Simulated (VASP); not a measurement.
Input of a VASP 6.6.1 run:

POSCAR

```
KCl
1.0
    0.0000000000      3.1448483221      3.1448483221
    3.1448483221      0.0000000000      3.1448483221
    3.1448483221      3.1448483221      0.0000000000
K Cl
1 1
Direct
    0.0000000000      0.0000000000      0.0000000000
    0.5000000000      0.5000000000      0.5000000000
```

Contents of INCAR.step1:

```
ALGO     = Normal         # electronic algorithm
EDIFF    = 1E-5           # SCF threshold, eV
ENCUT    = 550            # plane-wave cutoff, eV
GGA      = PE             # functional
GGA_COMPAT= False        
ISMEAR   = 0              # smearing method
LASPH    = True           # aspherical terms in the spheres
LCHARG   = False          # write CHGCAR
LREAL    = False          # projectors in reciprocal space
LWAVE    = True           # write WAVECAR
NBANDS   = 15             # bands
NELM     = 120            # most SCF steps
PREC     = Accurate       # precision mode
SIGMA    = 0.01           # smearing width, eV
```

Contents of INCAR.step2:

```
ALGO     = Normal         # electronic algorithm
EDIFF    = 1E-6           # SCF threshold, eV
ENCUT    = 550            # plane-wave cutoff, eV
GGA_COMPAT= False        
ISIF     = 2              # what is computed and relaxed
ISMEAR   = 0              # smearing method
ISTART   = 1            
LASPH    = True           # aspherical terms in the spheres
LCHARG   = False          # write CHGCAR
LMIXTAU  = True         
LREAL    = False          # projectors in reciprocal space
LWAVE    = False          # write WAVECAR
METAGGA  = R2SCAN         # meta-GGA
NBANDS   = 15             # bands
NELM     = 120            # most SCF steps
PREC     = Accurate       # precision mode
SIGMA    = 0.01           # smearing width, eV
```

The input KPOINTS:

```
k-points
0
Gamma
  4 4 4
```

Potentials or basis: VASP PAW PBE potentials, release 64 (K_sv, Cl).

Command:

```sh
$ cat potpaw_PBE.64/K_sv/POTCAR potpaw_PBE.64/Cl/POTCAR > POTCAR
$ cp INCAR.step1 INCAR
$ mpirun -np 1 vasp_std > vasp.out
$ cp INCAR.step2 INCAR
$ mpirun -np 1 vasp_std > vasp.out
```

(1) What does it give for the band gap on the k mesh?

(2) Estimate the pressure.

## Answers

(1) 5.84 eV.

(2) 0.0 GPa.

Caveat: the k points lie up to 0.43 Å⁻¹ apart; the PAW data sets were made with another functional, which shifts forces and pressure a little.

Run time: the r2SCAN single point behind this (2 atoms in its input) needed 45 s on one MPI rank of AMD EPYC 7R13 (Zen 3). The host was shared, so the time is rough.
